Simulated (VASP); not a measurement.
Na, 2 atoms in the cell. Symmetry: P6_3/mmc, No. 194, hexagonal system. The conventional cell has a = 3.308 Å, b = 3.308 Å, c = 5.358 Å, α = 90.00°, β = 90.00°, γ = 120.00°. Na (site symmetry -6m2) has 12 Na at 3.29 to 3.31 Å within 4.3 Å. This isn't the form of Na at room conditions, which is bcc.

* Program: VASP 6.6.1
* Task: single point
* Functional: LDA
* Potentials or basis: VASP PAW LDA potentials, release 64 (Na_pv)
* Cutoff: 520 eV
* k mesh: 12 × 12 × 7
* Occupations: fermi-dirac, width 0.05 eV
* Spin: no spin polarisation
* Dipole correction: no
* Further INCAR settings: ALGO = Normal; EDIFF = 1e-07; NBANDS = 14

Potentials or basis: VASP PAW LDA potentials, release 64 (Na_pv).

Run with:

```sh
$ cat potpaw_LDA.64/Na_pv/POTCAR > POTCAR
$ mpirun -np 1 vasp_std > vasp.out
```

Hardware: 1 thread of Oxide Virtual Turin-like Processor (shared host).

Question: Estimate the wall time of this run.

Answer: It took 78 s on 1 thread of Oxide Virtual Turin-like Processor, on a shared host, peak memory 0.13 GiB. Counts: scf iterations 11, k points 76.
